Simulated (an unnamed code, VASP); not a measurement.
# Ge2P: VASP beside the unnamed code

The input INCAR:

```
SYSTEM = Ge2P
ALGO     = Normal         ! electronic algorithm
EDIFF    = 1E-6           ! SCF threshold, eV
ENCUT    = 520            ! plane-wave cutoff, eV
GGA      = PE             ! functional
ISIF     = 2              ! what is computed and relaxed
ISMEAR   = 0              ! smearing method
LASPH    = .True.         ! aspherical terms in the spheres
LCHARG   = .False.        ! write CHGCAR
LREAL    = .False.        ! projectors in reciprocal space
LWAVE    = .False.        ! write WAVECAR
NBANDS   = 42             ! bands
NELM     = 80             ! most SCF steps
PREC     = Accurate       ! precision mode
SIGMA    = 0.1            ! smearing width, eV
```

The input KPOINTS:

```
k-points
0
Gamma
  6 6 1
  0 0 0
```

The input POSCAR:

```
Ge2P
1.0
    3.2427079400      0.0000000000      0.0000000000
   -1.6213539700      2.8082674600      0.0000000000
    0.0000000000      0.0000000000     17.0785987100
Ge P
4 2
Direct
    0.0000000000      0.0000000000      0.3381146800
    0.0000000000      0.0000000000      0.1618853200
    0.0000000000      0.0000000000      0.8381146800
    0.0000000000      0.0000000000      0.6618853200
    0.6666666700      0.3333333300      0.2500000000
    0.3333333300      0.6666666700      0.7500000000
```

Input for the unnamed code:

```yaml
crystal:
  lattice:
    - [3.24270794, 0.0, 0.0]
    - [-1.62135397, 2.80826746, 0.0]
    - [0.0, 0.0, 17.07859871]
  atoms:
    - { symbol: Ge, position: [0.0, 0.0, 0.33811468] }
    - { symbol: Ge, position: [0.0, 0.0, 0.16188532] }
    - { symbol: Ge, position: [0.0, 0.0, 0.83811468] }
    - { symbol: Ge, position: [0.0, 0.0, 0.66188532] }
    - { symbol: P, position: [0.66666667, 0.33333333, 0.25] }
    - { symbol: P, position: [0.33333333, 0.66666667, 0.75] }
basis:
  ecutwfc: 420
kpoints:
  mp_grid: { grid: [6, 6, 1] }
hamiltonian:
  xc: pbe
scf:
  occupations: { method: gaussian, width: 0.1 }
  lower_state_search: "off"
output:
  forces: true
  stress: true
  eigenvalues: true
```

Change from the starting cell: species swapped into the TaS2 type (P6_3/mmc, No. 194).

Alike in both runs: task single point; functional PBE; k mesh 6 × 6 × 1; occupations gaussian, width 0.1 eV; no spin polarisation.

|  | VASP | unnamed code |
| --- | --- | --- |
| version | VASP 6.6.1 | unnamed code |
| potentials or method | VASP PAW PBE potentials, release 64 (Ge_d, P) | scalar-relativistic, plane waves, PAW |
| plane-wave cutoff (eV) | 520 | 420 |
| valence electrons in the cell | 66 | 66 |

```csv
,VASP,unnamed code,unnamed code less VASP
gap on the k mesh at the Fermi level (eV),none,none,-
pressure (GPa),10.0,10.1,+0.03
"traceless stress, the component that is largest in VASP (GPa)",-4.63,-4.66,-0.025
rms of the force components (eV/Å),0.424,0.423,-0.0007
```

Atom by atom the forces differ by 0.001 eV/Å (rms over components). A gap of «none» marks a metal or a gap that the smearing closes.

The k mesh is coarse, so the values compare programs but aren't converged.

How long it took:

|  | VASP | unnamed code |
| --- | --- | --- |
| wall time | not given | 6.4 s |
| run on | 1 core | 1 thread |
| processor | Intel Xeon 8259CL | AMD EPYC (Zen 3) |
| launch command | `mpirun -np 1 vasp_std > vasp.out` | `dft run input.yaml --threads 1 --pin off --max-ram 2560MiB --backend cpu --events-out ev --progress --plain --runs-dir out` |

Each time is that of a single run on a host shared with other jobs, which can slow it. A time includes anything else that the run computed. The unnamed code was a development build.
